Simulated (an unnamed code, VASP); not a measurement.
La3Hf in VASP and in the unnamed code

The input INCAR:

```
SYSTEM = La3Hf
ALGO = Fast
EDIFF = 1E-6
EDIFFG = -0.04
ENCUT = 600
GGA = PE
IBRION = 2
ISIF = 3
ISMEAR = 0
LASPH = .TRUE.
LCHARG = .FALSE.
LREAL = .FALSE.
LWAVE = .FALSE.
NELM = 80
NSW = 90
PREC = Accurate
SIGMA = 0.1
```

File KPOINTS:

```
k-points
0
G
  4 4 4
  0 0 0
```

POSCAR

```
La3Hf
1.0
    0.0000000000      3.4244817300      3.4244817300
    3.4244817300      0.0000000000      3.4244817300
    3.4244817300      3.4244817300      0.0000000000
La Hf
3 1
Direct
    0.2500000000      0.2500000000      0.2500000000
    0.0000000000      0.0000000000      0.0000000000
    0.7500000000      0.7500000000      0.7500000000
    0.5000000000      0.5000000000      0.5000000000
```

Input for the unnamed code:

```yaml
crystal:
  lattice:
    - [0.0, 3.42448173, 3.42448173]
    - [3.42448173, 0.0, 3.42448173]
    - [3.42448173, 3.42448173, 0.0]
  atoms:
    - { symbol: La, position: [0.25, 0.25, 0.25] }
    - { symbol: La, position: [0.0, 0.0, 0.0] }
    - { symbol: La, position: [0.75, 0.75, 0.75] }
    - { symbol: Hf, position: [0.5, 0.5, 0.5] }
basis:
  ecutwfc: 420
kpoints:
  mp_grid: { grid: [4, 4, 4] }
hamiltonian:
  xc: pbe
scf:
  occupations: { method: gaussian, width: 0.1 }
  lower_state_search: "off"
output:
  forces: true
  stress: true
  eigenvalues: true
relax:
  adjacent_minimum: "off"
  f_tol: 0.04
  max_steps: 70
  cell: { stress_tol: 0.4 }
```

Alike in both runs: task relaxation of cell and atoms; functional PBE; k mesh 4 × 4 × 4; occupations gaussian, width 0.1 eV; no spin polarisation.

|  | VASP | unnamed code |
| --- | --- | --- |
| version | VASP 6.6.1 | unnamed code |
| potentials or method | VASP PAW PBE potentials, release 64 (La, Hf_pv) | scalar-relativistic, plane waves, PAW |
| plane-wave cutoff (eV) | 600 | 420 |
| valence electrons in the cell | 43 | 59 |

The unnamed code gave:

| Property | Result |
| --- | --- |
| gap on the k mesh at the Fermi level, each at its own relaxed structure (eV) | none |
| relaxed volume (Å³/atom) | 31.65 |
| relaxed length of the cell vector where the two differ most in proportion (Å) | 5.636 |

Task: Estimate VASP's values.

Result: gap on the k mesh at the Fermi level, each at its own relaxed structure (eV): none; relaxed volume (Å³/atom): 32.06; relaxed length of the cell vector where the two differ most in proportion (Å): 5.660.

A gap of «none» marks a metal or a gap that the smearing closes. VASP's potentials hold 43 valence electrons a cell and the unnamed code's 59, so a difference there can come from the potentials and not from the codes.

The k mesh is coarse, so the values compare programs but aren't converged. Spin-orbit coupling is off throughout. Noted on VASP's run: the volume moved by over 15 %.

Run times:

- unnamed code: 22 s of wall time on 1 thread of an Intel Xeon at 2.7 GHz, started by `dft run input.yaml --threads 1 --pin off --max-ram 2560MiB --backend cpu --events-out ev --progress --plain --runs-dir out`.

Each run was timed once on a host shared with other jobs, which can slow it. The unnamed code's time covers its whole relaxation, of 8 steps. The unnamed code was a development build. These times show the scale of the cost.
